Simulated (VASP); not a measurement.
Here is a VASP 6.6.1 calculation.

The input INCAR:

```
ALGO     = Normal         # electronic algorithm
EDIFF    = 1E-6           # SCF threshold, eV
EDIFFG   = -0.01          # ionic threshold
ENCUT    = 600            # plane-wave cutoff, eV
GGA      = PE             # functional
IBRION   = 2              # ionic algorithm
ISIF     = 3              # what is computed and relaxed
ISMEAR   = 0              # smearing method
LASPH    = True           # aspherical terms in the spheres
LCHARG   = False          # write CHGCAR
LREAL    = False          # projectors in reciprocal space
LWAVE    = False          # write WAVECAR
NELM     = 60             # most SCF steps
NSW      = 100            # ionic steps
PREC     = Accurate       # precision mode
SIGMA    = 0.1            # smearing width, eV
```

File KPOINTS:

```
k-points
0
Gamma
  12 12 10
```

Contents of POSCAR:

```
InBSe2
1.0
    3.9066944085      0.0000000000      0.0000000000
    0.0000000000      3.9066944085      0.0000000000
    0.0000000000      0.0000000000      5.3680847739
In B Se
1 1 2
Direct
    0.0000000000      0.0000000000      0.0000000000
    0.5000000000      0.5000000000      0.5000000000
    0.0000000000      0.0000000000      0.5000000000
    0.5000000000      0.5000000000      0.0000000000
```

Potentials or basis: VASP PAW PBE potentials, release 64 (In_d, B, Se).

Run with:

```sh
$ cat potpaw_PBE.64/In_d/POTCAR potpaw_PBE.64/B/POTCAR potpaw_PBE.64/Se/POTCAR > POTCAR
$ mpirun -np 1 vasp_std > vasp.out
```

Problem. Estimate the relaxed volume.

Solution. 20.50 Å³/atom.

Problem. Estimate the band gap on the k mesh.

Solution. Zero (bands 14 and 15 overlap by 4.16 eV).

Problem. Predict the space group after relaxing (to 0.1 Å).

Solution. P4/mmm (No. 123).

Stress tensor (GPa, compression positive):
```
-0.06  0.00  0.00
 0.00 -0.06  0.00
 0.00  0.00  0.03
```

Caveat: spin-orbit coupling is left out, which moves the levels of the heavy elements.

Run time: the PBE cell relaxation behind this (4 atoms in its input) took 3.6 min of wall time on one MPI rank of Intel Xeon 6975P-C (Granite Rapids). The host was shared with other jobs, which can slow a run.
